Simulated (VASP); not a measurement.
Here is a VASP 6.6.1 calculation.

File INCAR:

```
SYSTEM = BN
PREC = Accurate
ENCUT = 1330
EDIFF = 1E-6
ISMEAR = 0
SIGMA = 0.02
LREAL = .False.
LASPH = .True.
NELM = 120
ALGO = Normal
ISIF = 2
LWAVE = .False.
LCHARG = .True.
LELF = .True.
LVHAR = .True.
NBANDS = 11
GGA_COMPAT = .False.
```

File KPOINTS:

```
regular mesh
0
Gamma
  12 12 12
  0 0 0
```

POSCAR

```
BN
1.0
    0.0000000000      1.7718592656      1.7718592656
    1.7718592656      0.0000000000      1.7718592656
    1.7718592656      1.7718592656      0.0000000000
B N
1 1
Direct
    0.0000000000      0.0000000000      0.0000000000
    0.2500000000      0.2500000000      0.2500000000
```

Potentials or basis: VASP PAW LDA potentials, release 64 (B_h, N_h).

Run with:

```sh
$ cat potpaw_LDA.64/B_h/POTCAR potpaw_LDA.64/N_h/POTCAR > POTCAR
$ mpirun -np 1 vasp_std > vasp.out
```

**Question.** Estimate the band gap on the k mesh.

**Answer.** 4.42 eV (least direct gap 8.97 eV).

**Question.** Predict the pressure.

**Answer.** 14.0 GPa.

Caveat: the cell stands under pressure. A k mesh can miss the band edges.

The LDA single point behind this (2 atoms in its input) took 31 s on one MPI rank of AMD EPYC 7R13 (Zen 3). The host was shared with other jobs, which can slow a run.
